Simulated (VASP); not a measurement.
ZnF2:

```
Zn F
1.0
     0.00000    2.56843    2.46409
     2.56843    0.00000    2.46409
     2.56843    2.56843    0.00000
Zn F
1 2
Direct
  0.00000 0.00000 0.00000
  0.25000 0.25000 0.25000
  0.75000 0.75000 0.75000
```

This cell differs from its parent crystal: epitaxial xy strain +3.0%.

Base run:

| Item | Value |
| --- | --- |
| Program | VASP 6.6.1 |
| Functional | r2SCAN |
| Potentials or basis | VASP PAW PBE potentials, release 64 (Zn, F) |
| Cutoff | 660 eV |
| k mesh | 8 × 8 × 8 |
| Occupations | gaussian, width 0.01 eV |
| Spin | no spin polarisation |

Its results: band gap on the k mesh 3.94 eV (least direct gap 4.72 eV); pressure -5.8 GPa.

Task: The run is repeated on the same cell with these changes: functional from r2SCAN to PBE; cutoff from 660 eV to 600 eV; occupations from gaussian, width 0.01 eV to fermi-dirac, width 0.02 eV. What comes out?

Result: Band gap on the k mesh 3.20 eV (least direct gap 3.97 eV); pressure 1.0 GPa.

Caveats: the structure was generated, so it needn't be the stable form of ZnF2; the stress differs along the axes, from -9 to 0 GPa (at least some runs); the PAW data sets were made with another functional, which shifts forces and pressure a little (at least some runs); the stress differs along the axes, from -2 to 7 GPa (at least some runs).

A k mesh can miss the band edges.

Wall-clock times with 3 atoms in the input: PBE single point, 23 s; r2SCAN single point, 1.8 min. They ran on one MPI rank of AMD EPYC 9R45 (Zen 5). Launch command: `mpirun -np 1 vasp_std > vasp.out`. Each time covers all that its run computed. The hosts were shared with other jobs, which can slow a run.
